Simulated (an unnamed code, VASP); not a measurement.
# K3I2Br in VASP and in the unnamed code

```
K I Br
1.0
     4.94660    0.00000    0.00000
    -2.47330    4.28388    0.00000
     0.00000    0.00000   12.03080
K I Br
3 2 1
Direct
  0.00000 0.00000 0.50000
  0.33333 0.66667 0.15190
  0.66667 0.33333 0.84810
  0.33333 0.66667 0.67426
  0.66667 0.33333 0.32574
  0.00000 0.00000 0.00000
```

Alike in both runs: functional LDA; k mesh 6 × 6 × 2; occupations gaussian, width 0.05 eV; no spin polarisation.

The unnamed code relaxed the structure, and its values are those at the end. VASP's run is a single point on that final structure, the one shown.

|  | VASP | unnamed code |
| --- | --- | --- |
| version | VASP 6.6.1 | unnamed code |
| potentials or method | VASP PAW LDA potentials, release 64 (K_sv, I, Br) | scalar-relativistic, plane waves, PAW |
| plane-wave cutoff (eV) | 520 | 420 |
| valence electrons in the cell | 48 | 68 |

|  | VASP | unnamed code | unnamed code less VASP |
| --- | --- | --- | --- |
| gap on the k mesh at the Fermi level (eV) | 3.47 | 3.46 | -0.008 |
| least direct gap on the mesh (eV) | 3.47 | 3.46 | -0.008 |
| pressure (GPa) | -1.6 | -1.7 | -0.03 |

LDA's correlation is that of Perdew and Zunger in VASP and of Perdew and Wang (1992) in the unnamed code. VASP's potentials hold 48 valence electrons a cell and the unnamed code's 68, so a difference there can come from the potentials and not from the codes. The unnamed code's warnings: stress scf threshold loose.

Spin-orbit coupling is off throughout.

Time and hardware:

- unnamed code: 31 s of wall time on 1 thread of an Intel Xeon at 2.7 GHz, started by `dft run input.yaml --threads 1 --pin off --max-ram 2048MiB --backend cpu --events-out ev --progress --plain --runs-dir out`.

Each time is that of a single run on a shared host, so it is rough. The unnamed code's time covers its whole relaxation, of 3 steps. The unnamed code was a development build. These times show the scale of the cost.
